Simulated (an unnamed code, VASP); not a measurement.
**Two plane-wave programs on LaPb2**

```xyz
3
Lattice="-2.0663 2.0663 5.6384 2.0663 -2.0663 5.6384 2.0663 2.0663 -5.6384" Properties=species:S:1:pos:R:3 pbc="T T T"
Pb    0.0000    0.0000    7.7404
Pb    0.0000    0.0000    3.5365
La    0.0000    0.0000    0.0000
```

Alike in both runs: task single point; functional BLYP; dispersion D3(BJ); k mesh 7 × 7 × 7; occupations gaussian, width 0.05 eV; non-collinear spin, spin-orbit coupling.

```csv
,VASP,unnamed code
version,VASP 6.6.1,unnamed code
potentials or method,"VASP PAW PBE potentials, release 64 (Pb_d, La)",unnamed-code PAW
plane-wave cutoff (eV),520,420
valence electrons in the cell,39,39
```

```tsv
	VASP	unnamed code	unnamed code less VASP
pressure (GPa)	-1.9	-2.0	-0.15
traceless stress, the component that is largest in VASP (GPa)	0.23	0.11	-0.114
rms of the force components (eV/Å)	0.105	0.102	-0.0028
```

VASP's potentials were made for PBE, not for BLYP. Atom by atom the forces differ by 0.003 eV/Å (rms over components).

Cost of the runs:

|  | VASP | unnamed code |
| --- | --- | --- |
| wall time | not given | 74 s |
| run on | 1 core | 2 threads |
| processor | Intel Xeon 8259CL | Arm Neoverse N1 |
| launch command | `mpirun -np 1 vasp_ncl > vasp.out` | `dft run input.yaml --threads 2 --pin off --max-ram 5632MiB --backend cpu --events-out ev --progress --plain --runs-dir out` |

Each run was timed once on a shared host, so it is rough. A run may also have computed things that aren't shown. The unnamed code was a development build.
